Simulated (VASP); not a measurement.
The system is Na3BrO.

```
CELL_PARAMETERS angstrom
4.53313 0.00000 0.00000
0.00000 4.53313 0.00000
0.00000 0.00000 4.53313
ATOMIC_POSITIONS crystal
Na 0.00000 0.50000 0.50000
Na 0.50000 0.00000 0.50000
Na 0.50000 0.50000 0.00000
Br 0.00000 0.00000 0.00000
O 0.50000 0.50000 0.50000
```

| Quantity | Value |
| --- | --- |
| Program | VASP 6.6.1 |
| Task | relaxation of cell and atoms |
| Functional | LDA |
| Potentials or basis | VASP PAW LDA potentials, release 64 (Na_pv, Br, O) |
| Cutoff | 600 eV |
| k mesh | 4 × 4 × 4 |
| Occupations | gaussian, width 0.01 eV |
| Spin | no spin polarisation |

At the start: pressure -2.0 GPa; volume 18.63 Å³/atom.

Q: Where does the relaxation end?

A: Over 3 steps the energy falls by 7.0 meV/atom and the volume is 17.61 Å³/atom (-5.5 %); space group Pm-3m (No. 221, to 0.1 Å) before and after.

The path:
```tsv
step	energy change (eV)	largest force (eV/Å)	pressure (GPa)	volume (Å³)
1	0.0000	0.0000	-2.04	93.15
2	-0.0292	0.0000	-0.88	89.99
3	-0.0351	0.0000	-0.06	88.04
```

Final structure:
```
Na Br O
1.0
     4.44870    0.00000    0.00000
     0.00000    4.44870    0.00000
     0.00000    0.00000    4.44870
Na Br O
3 1 1
Cartesian
  0.0000 2.2243 2.2243
  2.2243 0.0000 2.2243
  2.2243 2.2243 0.0000
  0.0000 0.0000 0.0000
  2.2243 2.2243 2.2243
```

Time and hardware: the LDA cell relaxation behind this (5 atoms in its input) took 34 s of wall time on one MPI rank of Intel Xeon 8481C. Command: `mpirun -np 1 vasp_std > vasp.out`. The host was shared, so the time is rough.
